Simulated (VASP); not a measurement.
# AlN (Fm-3m) in VASP: notebook

AlN is run at these levels: PBEsol; tasks: single point.

Everything below comes from runs of VASP 6.6.1. Logs are shortened: lines on timing, memory, paths and dates and some standing lists are left out, and cuts for length are marked.

### Step 1. The cell of the first run

It takes space group Fm-3m (No. 225, cubic). Conventional cell: a = 3.989 Å, b = 3.989 Å, c = 3.989 Å, α = 90.00°, β = 90.00°, γ = 90.00°. Al (site symmetry m-3m) has 6 N at 1.99 Å within 2.6 Å. Within 2.6 Å of N (site symmetry m-3m) lie 6 Al at 1.99 Å.

### Step 2. Single point, PBEsol

Input file INCAR:

```
PREC = Accurate
ENCUT = 600
EDIFF = 1E-6
ISMEAR = 0
SIGMA = 0.02
LREAL = F
LASPH = T
NELM = 120
ALGO = Normal
ISIF = 2
LWAVE = F
LCHARG = F
GGA = PS
NBANDS = 11
GGA_COMPAT = F
```

Input file KPOINTS:

```
regular mesh
0
Gamma
  16 16 16
```

Input file POSCAR:

```
AlN
1.0
    0.0000000000      1.9944711611      1.9944711611
    1.9944711611      0.0000000000      1.9944711611
    1.9944711611      1.9944711611      0.0000000000
Al N
1 1
Direct
    0.5000000000      0.5000000000      0.5000000000
    0.0000000000      0.0000000000      0.0000000000
```

Potentials or basis: VASP PAW PBE potentials, release 64 (Al, N).

Started as:

```bash
$ cat potpaw_PBE.64/Al/POTCAR potpaw_PBE.64/N/POTCAR > POTCAR
$ mpirun -np 1 vasp_std > vasp.out
```

OUTCAR:

```text
PREC = Accurate
   ENCUT = 600
   EDIFF = 1E-6
   ISMEAR = 0
   LREAL = F
   LASPH = T
   NELM = 120
   ISIF = 2
   GGA = PS

 ion  position               nearest neighbor table
   1  0.500  0.500  0.500-   2 1.99   2 1.99   2 1.99   2 1.99   2 1.99   2 1.99
   2  0.000  0.000  0.000-   1 1.99   1 1.99   1 1.99   1 1.99   1 1.99   1 1.99

  LATTYP: Found a face centered cubic cell.
 ALAT       =     3.9889423222

  Lattice vectors:

 A1 = (   0.0000000000,   1.9944711611,   1.9944711611)
 A2 = (   1.9944711611,   0.0000000000,   1.9944711611)
 A3 = (   1.9944711611,   1.9944711611,   0.0000000000)

Analysis of symmetry for initial positions (statically):
=====================================================================
 Subroutine PRICEL returns:
 Original cell was already a primitive cell.

 Routine SETGRP: Setting up the symmetry group for a
 face centered cubic supercell.

 Subroutine GETGRP returns: Found 48 space group operations
 (whereof 48 operations were pure point group operations)
 out of a pool of 48 trial point group operations.

The static configuration has the point symmetry O_h .

Analysis of symmetry for dynamics (positions and initial velocities):
=====================================================================
 Subroutine PRICEL returns:
 Original cell was already a primitive cell.

 Routine SETGRP: Setting up the symmetry group for a
 face centered cubic supercell.

 Subroutine GETGRP returns: Found 48 space group operations
 (whereof 48 operations were pure point group operations)
 out of a pool of 48 trial point group operations.

The dynamic configuration has the point symmetry O_h .

 Subroutine INISYM returns: Found 48 space group operations
 (whereof 48 operations are pure point group operations),
 and found     1 'primitive' translations

----------------------------------------------------------------------------------------

                                     Primitive cell

  volume of cell :      15.8677

  direct lattice vectors                    reciprocal lattice vectors
     0.000000000  1.994471161  1.994471161    -0.250693021  0.250693021  0.250693021
     1.994471161  0.000000000  1.994471161     0.250693021 -0.250693021  0.250693021
     1.994471161  1.994471161  0.000000000     0.250693021  0.250693021 -0.250693021

  length of vectors
     2.820608166  2.820608166  2.820608166     0.434213049  0.434213049  0.434213049

  position of ions in fractional coordinates (direct lattice)
     0.500000000  0.500000000  0.500000000
     0.000000000  0.000000000  0.000000000

  ion indices of the primitive-cell ions
   primitive index   ion index
                 1           1
                 2           2

----------------------------------------------------------------------------------------

 KPOINTS: regular mesh

Automatic generation of k-mesh.
 Grid dimensions read from file:
 generate k-points for:   16   16   16

 Generating k-lattice:

  Cartesian coordinates                     Fractional coordinates (reciprocal lattice)
    -0.015668314  0.015668314  0.015668314     0.062500000  0.000000000  0.000000000
     0.015668314 -0.015668314  0.015668314     0.000000000  0.062500000  0.000000000
     0.015668314  0.015668314 -0.015668314     0.000000000  0.000000000  0.062500000

  Length of vectors
     0.027138316  0.027138316  0.027138316

  Shift w.r.t. Gamma in fractional coordinates (k-lattice)
     0.000000000  0.000000000  0.000000000

 Subroutine IBZKPT returns following result:
 ===========================================

 Found    145 irreducible k-points:

 Following reciprocal coordinates:
            Coordinates               Weight
  0.000000  0.000000  0.000000      1.000000
  0.062500  0.000000  0.000000      8.000000
  0.125000  0.000000  0.000000      8.000000
  0.187500  0.000000  0.000000      8.000000
  0.250000  0.000000  0.000000      8.000000
  0.312500  0.000000  0.000000      8.000000
[... 16 lines left out ...]
 -0.125000  0.062500  0.000000     24.000000
 -0.062500  0.062500  0.000000     12.000000
 [... further k-points ...]
   k-points           NKPTS =    145   k-points in BZ     NKDIM =    145   number of bands    NBANDS=     11
   number of dos      NEDOS =    301   number of ions     NIONS =      2
   total plane-waves  NPLWV =  13824
   dimension x,y,z NGX =    24 NGY =   24 NGZ =   24
   dimension x,y,z NGXF=    48 NGYF=   48 NGZF=   48
   ions per type =               1   1
   NGX,Y,Z   is equivalent  to a cutoff of  14.15, 14.15, 14.15 a.u.
   NGXF,Y,Z  is equivalent  to a cutoff of  28.29, 28.29, 28.29 a.u.
 SYSTEM =  unknown system
   PREC   = accura    normal or accurate (medium, high low for compatibility)
   ISTART =      0    job   : 0-new  1-cont  2-samecut
   ICHARG =      2    charge: 1-file 2-atom 10-const
   ISPIN  =      1    spin polarized calculation?
   LNONCOLLINEAR =      F non collinear calculations
   LSORBIT =      F    spin-orbit coupling
   LASPH  =      T    aspherical Exc in radial PAW
   ENCUT  =  600.0 eV  44.10 Ry    6.64 a.u.   5.63  5.63  5.63*2*pi/ulx,y,z
   NELM   =    120;   NELMIN=  2; NELMDL= -5     # of ELM steps
   EDIFF  = 0.1E-05   stopping-criterion for ELM
   LREAL  =      F    real-space projection
   EDIFFG = 0.1E-04   stopping-criterion for IOM
   NSW    =      0    number of steps for IOM
   IBRION =     -1    ionic relax: 0-MD 1-quasi-New 2-CG
   NFREE  =      0    steps in history (QN), initial steepest desc. (CG)
   ISIF   =      2    stress and relaxation
   ISYM   =      2    0-nonsym 1-usesym 2-fastsym
   POTIM  = 0.5000    time-step for ionic-motion
   TEBEG  =    0.0;   TEEND  =   0.0 temperature during run
   PSTRESS=    0.0 pullay stress
   NELECT =       8.0000    total number of electrons
   NUPDOWN=      -1.0000    fix difference up-down
   EMIN   =  10.00;   EMAX   =-10.00  energy-range for DOS
   EFERMI =   0.00;   METHOD = LEGACY
   ISMEAR =     0;   SIGMA  =   0.02  broadening in eV -4-tet -1-fermi 0-gaus
   EFERMI_NEDOS =   21; number of points for ismear=-14 and -15
   IALGO  =     38    algorithm
   IMIX   =      4    mixing-type and parameters
     AMIX     =   0.40;   BMIX     =  1.00
     AMIX_MAG =   1.60;   BMIX_MAG =  1.00
  volume/ion in A,a.u.               =       7.93        53.54
  Fermi-wavevector in a.u.,A,eV,Ry     =   1.302968  2.462252 23.098958  1.697725
  Thomas-Fermi vector in A             =   2.434001
   LORBIT       =      0    0 simple, 1 ext, 2 COOP (PROOUT), +10 PAW based schemes
   GGA     = PS    functional components
   LHFCALC =     F    Hartree Fock is set to
   AEXX    =    0.0000 exact exchange contribution
   IVDW    =     0    specifies the selected vdW correction
   LEPSILON=     F    determine dielectric tensor
   LRPA    =     F    only Hartree local field effects (RPA)
 non-spin polarized calculation
 Gauss-broadening in eV      SIGMA  =   0.02
  energy-cutoff  :      600.00
  volume of cell :       15.87
 maximum number of plane-waves:       544
   NGX = 11   NGY = 11   NGZ = 11

 number of electron       7.9999999 magnetization

 Free energy of the ion-electron system (eV)
  ---------------------------------------------------
  ext. energy  EPLUGINS =         0.00000000
  ---------------------------------------------------
  free energy    TOTEN  =       -15.42586201 eV

  energy without entropy =      -15.42586201  energy(sigma->0) =      -15.42586201

 E-fermi :  10.6028     XC(G=0): -12.6451

 val. band max:       10.4226922978   @ k =   0.0000   0.0000   0.0000
 cond. band min:      15.3719571191   @ k =   0.5000   0.5000   0.0000
 fundamental gap:      4.9492648212
 Fermi energy:        10.6028286873

 k-point     1 :       0.0000    0.0000    0.0000
  band No.  band energies     occupation
      1      -7.5047      2.00000
      2      10.4227      2.00000
      3      10.4227      2.00000
      4      10.4227      2.00000
      5      16.6887      0.00000
      6      22.5753      0.00000
      7      22.5753      0.00000
      8      22.5753      0.00000
      9      27.7664      0.00000
     10      28.4086      0.00000
     11      28.4086      0.00000

 k-point     2 :       0.0625    0.0000    0.0000
  band No.  band energies     occupation
      1      -7.4205      2.00000
      2       9.9914      2.00000
      3      10.3687      2.00000
      4      10.3687      2.00000
      5      16.9582      0.00000
      6      22.1237      0.00000
      7      22.7126      0.00000
      8      22.7126      0.00000
      9      27.5746      0.00000
     10      27.5746      0.00000
     11      28.5298      0.00000

 k-point     3 :       0.1250    0.0000    0.0000
  band No.  band energies     occupation
      1      -7.1707      2.00000
      2       8.9059      2.00000
      3      10.2202      2.00000
      4      10.2202      2.00000
      5      17.4925      0.00000
      6      21.4326      0.00000
      7      23.0361      0.00000
      8      23.0361      0.00000
      9      26.5999      0.00000
     10      26.5999      0.00000
     11      29.0576      0.00000

 k-point     4 :       0.1875    0.0000    0.0000
  band No.  band energies     occupation
      1      -6.7637      2.00000
      2       7.4922      2.00000
      3      10.0114      2.00000
      4      10.0114      2.00000
      5      17.7661      0.00000
      6      21.2842      0.00000
      7      23.2114      0.00000
      8      23.2114      0.00000
      9      26.2508      0.00000
     10      26.2508      0.00000
     11      28.6289      0.00000
[... 239 lines left out ...]
 k-point    22 :      -0.1875    0.0625    0.0000
  band No.  band energies     occupation
      1      -6.5252      2.00000
      2       6.9686      2.00000
      3       9.4706      2.00000
      4      10.0625      2.00000
      5      18.0260      0.00000
      6      21.0630      0.00000
      7      23.1402      0.00000
      8      23.2451      0.00000
      9      25.3033      0.00000
     10      27.3441      0.00000
     11      29.1042      0.00000

 k-point    23 :      -0.1250    0.0625    0.0000
  band No.  band energies     occupation
      1      -6.9790      2.00000
      2       8.3673      2.00000
      3       9.7655      2.00000
      4      10.2542      2.00000
      5      17.8576      0.00000
      6      20.9756      0.00000
      7      23.2138      0.00000
      8      23.3093      0.00000
      9      25.3783      0.00000
     10      27.0898      0.00000
     11      29.5527      0.00000

 k-point    24 :      -0.0625    0.0625    0.0000
  band No.  band energies     occupation
      1      -7.2812      2.00000
      2       9.4604      2.00000
      3      10.0871      2.00000
      4      10.3654      2.00000
      5      17.3340      0.00000
      6      21.5369      0.00000
      7      22.8642      0.00000
      8      23.0536      0.00000
      9      26.3191      0.00000
     10      27.4844      0.00000
     11      29.3601      0.00000

 [... further k-points ...]

------------------------ aborting loop because EDIFF is reached ----------------------------------------

  FORCE on cell =-STRESS in cart. coord.  units (eV):
  Direction    XX          YY          ZZ          XY          YZ          ZX
  --------------------------------------------------------------------------------------
  -------------------------------------------------------------------------------------
  Total        1.1663928      1.1663928      1.1663928     -0.0000000      0.0000000     -0.0000000
  in kB      117.7720210    117.7720210    117.7720210     -0.0000000      0.0000000     -0.0000000
  external PRESSURE =     117.7720210 kB  Pullay stress =       0.0000000 kB

 VOLUME and BASIS-vectors are now :
 -----------------------------------------------------------------------------
  energy-cutoff  :      600.00
  volume of cell :       15.87
      direct lattice vectors                 reciprocal lattice vectors
     0.000000000  1.994471161  1.994471161    -0.250693021  0.250693021  0.250693021
     1.994471161  0.000000000  1.994471161     0.250693021 -0.250693021  0.250693021
     1.994471161  1.994471161  0.000000000     0.250693021  0.250693021 -0.250693021

 POSITION                                       TOTAL-FORCE (eV/Angst)
 -----------------------------------------------------------------------------------
      1.99447      1.99447      1.99447         0.000000      0.000000      0.000000
      0.00000      0.00000      0.00000        -0.000000     -0.000000     -0.000000
 -----------------------------------------------------------------------------------
    total drift:                                0.000000     -0.000000     -0.000000

  FREE ENERGIE OF THE ION-ELECTRON SYSTEM (eV)
  ---------------------------------------------------
  free  energy   TOTEN  =       -15.4258620056 eV

  energy  without entropy=      -15.4258620056  energy(sigma->0) =      -15.42586201
```

Wall time 16 s (1 thread of Intel Xeon 8259CL, shared host); peak memory 0.15 GiB.

What came out:

| Item | Value |
| --- | --- |
| Free energy | -15.4259 eV |
| Pressure | 11.8 GPa |
| Band gap on the k mesh | 4.95 eV (least direct gap 6.27 eV) |

Caveat: the cell stands under pressure; the PAW data sets were made with another functional, which shifts forces and pressure a little. A k mesh can miss the band edges.

### Step 3. Single point, PBEsol

This run uses another cell than the first one, of 8.13 Å³/atom.

Input file INCAR:

```
SYSTEM = AlN
PREC = Accurate
ENCUT = 600
EDIFF = 1E-6
ISMEAR = 0
SIGMA = 0.02
LREAL = .False.
LASPH = .True.
NELM = 120
ALGO = Normal
ISIF = 2
LWAVE = .False.
LCHARG = .True.
GGA = PS
LELF = .True.
LVHAR = .True.
NBANDS = 11
GGA_COMPAT = .False.
```

Input file KPOINTS:

```
regular mesh
0
Gamma
  16 16 16
  0 0 0
```

Input file POSCAR:

```
AlN
1.0
    0.0000000000      2.0107635802      2.0107635802
    2.0107635802      0.0000000000      2.0107635802
    2.0107635802      2.0107635802      0.0000000000
Al N
1 1
Direct
    0.5000000000      0.5000000000      0.5000000000
    0.0000000000      0.0000000000      0.0000000000
```

Potentials or basis: VASP PAW PBE potentials, release 64 (Al, N).

Started as:

```bash
$ cat potpaw_PBE.64/Al/POTCAR potpaw_PBE.64/N/POTCAR > POTCAR
$ mpirun -np 1 vasp_std > vasp.out
```

OUTCAR:

```text
SYSTEM = AlN
   PREC = Accurate
   ENCUT = 600
   EDIFF = 1E-6
   ISMEAR = 0
   LREAL = .False.
   LASPH = .True.
   NELM = 120
   ISIF = 2
   GGA = PS

 ion  position               nearest neighbor table
   1  0.500  0.500  0.500-   2 2.01   2 2.01   2 2.01   2 2.01   2 2.01   2 2.01
   2  0.000  0.000  0.000-   1 2.01   1 2.01   1 2.01   1 2.01   1 2.01   1 2.01

  LATTYP: Found a face centered cubic cell.
 ALAT       =     4.0215271604

  Lattice vectors:

 A1 = (   0.0000000000,   2.0107635802,   2.0107635802)
 A2 = (   2.0107635802,   0.0000000000,   2.0107635802)
[... 522 lines left out ...]

  FORCE on cell =-STRESS in cart. coord.  units (eV):
  Direction    XX          YY          ZZ          XY          YZ          ZX
  --------------------------------------------------------------------------------------
  -------------------------------------------------------------------------------------
  Total        0.4622169      0.4622169      0.4622169      0.0000000      0.0000000      0.0000000
  in kB       45.5452827     45.5452827     45.5452827      0.0000000      0.0000000      0.0000000
  external PRESSURE =      45.5452827 kB  Pullay stress =       0.0000000 kB

 VOLUME and BASIS-vectors are now :
 -----------------------------------------------------------------------------
  energy-cutoff  :      600.00
  volume of cell :       16.26
      direct lattice vectors                 reciprocal lattice vectors
     0.000000000  2.010763580  2.010763580    -0.248661755  0.248661755  0.248661755
     2.010763580  0.000000000  2.010763580     0.248661755 -0.248661755  0.248661755
     2.010763580  2.010763580  0.000000000     0.248661755  0.248661755 -0.248661755

 POSITION                                       TOTAL-FORCE (eV/Angst)
 -----------------------------------------------------------------------------------
      2.01076      2.01076      2.01076         0.000000      0.000000     -0.000000
      0.00000      0.00000      0.00000        -0.000000     -0.000000      0.000000
 -----------------------------------------------------------------------------------
    total drift:                                0.000000     -0.000000     -0.000000

  FREE ENERGIE OF THE ION-ELECTRON SYSTEM (eV)
  ---------------------------------------------------
  free  energy   TOTEN  =       -15.4464184127 eV

  energy  without entropy=      -15.4464184127  energy(sigma->0) =      -15.44641841
```

OSZICAR:

```text
N       E                     dE             d eps       ncg     rms          rms(c)
DAV:   1     0.994790672707E+01    0.99479E+01   -0.44856E+03  3214   0.760E+02
DAV:   2    -0.162916784924E+02   -0.26240E+02   -0.25031E+02  3918   0.146E+02
DAV:   3    -0.170747215186E+02   -0.78304E+00   -0.78141E+00  3955   0.218E+01
DAV:   4    -0.170774345768E+02   -0.27131E-02   -0.27129E-02  3573   0.137E+00
DAV:   5    -0.170774548966E+02   -0.20320E-04   -0.20320E-04  3834   0.127E-01    0.735E+00
DAV:   6    -0.154876093324E+02    0.15898E+01   -0.66768E+00  3690   0.143E+01    0.274E+00
DAV:   7    -0.154597202297E+02    0.27889E-01   -0.17448E-01  3607   0.297E+00    0.176E+00
DAV:   8    -0.154467310862E+02    0.12989E-01   -0.13958E-02  3415   0.115E+00    0.352E-01
DAV:   9    -0.154463994163E+02    0.33167E-03   -0.14307E-03  3653   0.241E-01    0.159E-01
DAV:  10    -0.154464226692E+02   -0.23253E-04   -0.79321E-05  3568   0.639E-02    0.395E-02
DAV:  11    -0.154464186262E+02    0.40430E-05   -0.11232E-05  3559   0.205E-02    0.635E-03
DAV:  12    -0.154464184127E+02    0.21349E-06   -0.36227E-07  1871   0.536E-03
   1 F= -.15446418E+02 E0= -.15446418E+02  d E =-.794556E-25
```

Wall time 12 s (1 thread of Intel Xeon 8259CL, shared host); peak memory 0.16 GiB.

Results:

- Free energy: -15.4464 eV
- Pressure: 4.6 GPa
- Band gap on the k mesh: 4.71 eV (least direct gap 5.90 eV)

Levels at points of the mesh, in eV from the valence-band top:
| k point | band 1 | band 2 | band 3 | band 4 | band 5 | band 6 | band 7 | band 8 | band 9 |
| --- | --- | --- | --- | --- | --- | --- | --- | --- | --- |
| (0.00, 0.00, 0.00) | -17.70 | 0.00 | 0.00 | 0.00 | 5.90 | 12.08 | 12.08 | 12.08 | 17.20 |
| (0.50, 0.00, 0.00) | -14.33 | -8.47 | -1.12 | -1.12 | 6.15 | 11.03 | 11.03 | 13.50 | 16.13 |
| (0.50, 0.50, 0.00) | -13.31 | -7.56 | -2.87 | -2.87 | 4.71 | 5.11 | 14.17 | 17.42 | 17.42 |

Caveat: the cell stands under pressure; the PAW data sets were made with another functional, which shifts forces and pressure a little. A k mesh can miss the band edges.

### Step 4. Single point, PBEsol

This run uses another cell than the first one, of 8.27 Å³/atom.

Input file INCAR:

```
PREC = Accurate ; ENCUT = 600
EDIFF = 1E-6 ; ISMEAR = 0
SIGMA = 0.02 ; LREAL = F
LASPH = T ; NELM = 120
ALGO = Normal ; ISIF = 2
LWAVE = F ; LCHARG = F
GGA = PS ; NBANDS = 11
GGA_COMPAT = F
```

Input file KPOINTS:

```
Automatic mesh
0
Gamma
  16 16 16
```

Input file POSCAR:

```
AlN
1.0
    0.0000000000      2.0226364815      2.0226364815
    2.0226364815      0.0000000000      2.0226364815
    2.0226364815      2.0226364815      0.0000000000
Al N
1 1
Direct
    0.5000000000      0.5000000000      0.5000000000
    0.0000000000      0.0000000000      0.0000000000
```

Started as:

```bash
$ cat potpaw_PBE.64/Al/POTCAR potpaw_PBE.64/N/POTCAR > POTCAR
$ mpirun -np 1 vasp_std > vasp.out
```

Run time: 11 s. Hardware: 1 thread of Intel Xeon 8259CL, shared host; peak memory 0.15 GiB.

It converged, with:

- Free energy: -15.4508 eV
- Pressure: -0.3 GPa
- Band gap on the k mesh: 4.54 eV (least direct gap 5.65 eV)

Levels at points of the mesh, in eV from the valence-band top:
```tsv
k point	band 2	band 3	band 4	band 5	band 6	band 7
(0.00, 0.00, 0.00)	0.00	0.00	0.00	5.65	12.02	12.02
(0.50, 0.00, 0.00)	-8.36	-1.09	-1.09	6.03	10.89	10.89
(0.50, 0.50, 0.00)	-7.44	-2.82	-2.82	4.54	5.14	13.95
```

Caveat: the PAW data sets were made with another functional, which shifts forces and pressure a little. A k mesh can miss the band edges.

### Step 5. Overview

```csv
cell,gap on the mesh (eV),pressure (GPa)
"a = 2.821 Å, angles 60.0°, 2 atoms",4.95,11.8
"a = 2.844 Å, angles 60.0°, 2 atoms",4.71,4.6
"a = 2.860 Å, angles 60.0°, 2 atoms",4.54,-0.3
```

Alike in all rows: task single point; level PBEsol; potentials or basis VASP PAW PBE potentials, release 64 (Al, N); no spin polarisation; k mesh 16 × 16 × 16; cutoff (eV) 600; smearing gaussian 0.02 eV.

Caveats: the PAW data sets were made with another functional, which shifts forces and pressure a little; the cell stands under pressure (at least some runs).

Total energies depend on the potentials used, so only differences within one code and one set of settings carry meaning.
